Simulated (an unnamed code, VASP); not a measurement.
This is a calculation of FeO for VASP 6.6.1.

Contents of INCAR:

```
  PREC = Accurate
  ENCUT = 700
  EDIFF = 1E-6
  ISMEAR = 0
  SIGMA = 0.05
  LREAL = F
  LASPH = T
  NELM = 200
  ALGO = Normal
  ISIF = 2
  LWAVE = F
  LCHARG = F
  ISPIN = 2
  MAGMOM = 3 0
  LORBIT = 11
  LMAXMIX = 4
  GGA = PE
  NBANDS = 22
  GGA_COMPAT = F
```

File KPOINTS:

```
regular mesh
0
Gamma
  11 11 11
```

File POSCAR:

```
FeO
1.0
    3.0698575900      0.0000000000      0.0000000000
    1.5669755375      2.6398131160      0.0000000000
    1.5669755375      0.8921008073      2.4845058738
Fe O
1 1
Direct
    0.0000000000      0.0000000000      0.0000000000
    0.5000000000      0.5000000000      0.5000000000
```

Potentials or basis: VASP PAW PBE potentials, release 64 (Fe_sv, O).

The run is started by

```bash
$ cat potpaw_PBE.64/Fe_sv/POTCAR potpaw_PBE.64/O/POTCAR > POTCAR
$ mpirun -np 1 vasp_std > vasp.out
```

Q: Set up the same calculation for the unnamed code. Potentials there: unnamed-code PAW.

A: As run (the cutoff follows the program's own potentials):

Contents of input.yaml:

```yaml
crystal:
  lattice:
    - [3.06985759, 0.0, 0.0]
    - [1.5669755375, 2.639813116, 0.0]
    - [1.5669755375, 0.8921008073, 2.4845058738]
  atoms:
    - { symbol: Fe, position: [0.0, 0.0, 0.0], spin: 3.0 }
    - { symbol: O, position: [0.5, 0.5, 0.5] }
hamiltonian:
  xc: pbe
  pseudopotentials: { kind: paw }
magnetization:
  spin_polarized: true
kpoints:
  mp_grid: { grid: [11, 11, 11] }
scf:
  occupations: { method: gaussian, width: 0.05 }
output:
  forces: true
  stress: true
  eigenvalues: true
```

Potentials or basis: unnamed-code PAW.

Run with:

```bash
$ dft run input.yaml --threads 1 --pin off --max-ram 3584MiB --backend cpu --events-out ev --progress --plain --runs-dir out
```

Both were run:

|  | VASP | unnamed code | unnamed code less VASP |
| --- | --- | --- | --- |
| gap on the k mesh at the Fermi level (eV) | none | none | - |
| pressure (GPa) | -2.4 | -1.2 | +1.12 |
| traceless stress, the component that is largest in VASP (GPa) | -0.32 | -0.32 | 0.000 |
| net moment per atom (μB) | 2.00 | 2.00 | 0.000 |
| size of the moment on the site where the two differ most (μB) | 3.48 | 3.45 | -0.026 |

Site moments also hang on the region over which each program counts them. A gap of «none» marks a metal or a gap that the smearing closes. The functional is the same, so the differences come from potentials, cutoffs and numerics.

Cost of the runs:

- unnamed code: 8.1 s of wall time on 1 thread of an Intel Xeon at 2.3 GHz, started by `dft run input.yaml --threads 1 --pin off --max-ram 3584MiB --backend cpu --events-out ev --progress --plain --runs-dir out`.

Each run was timed once on a host shared with other jobs, which can slow it. A run may also have computed things that aren't shown. The unnamed code was a development build. These times show the scale of the cost.
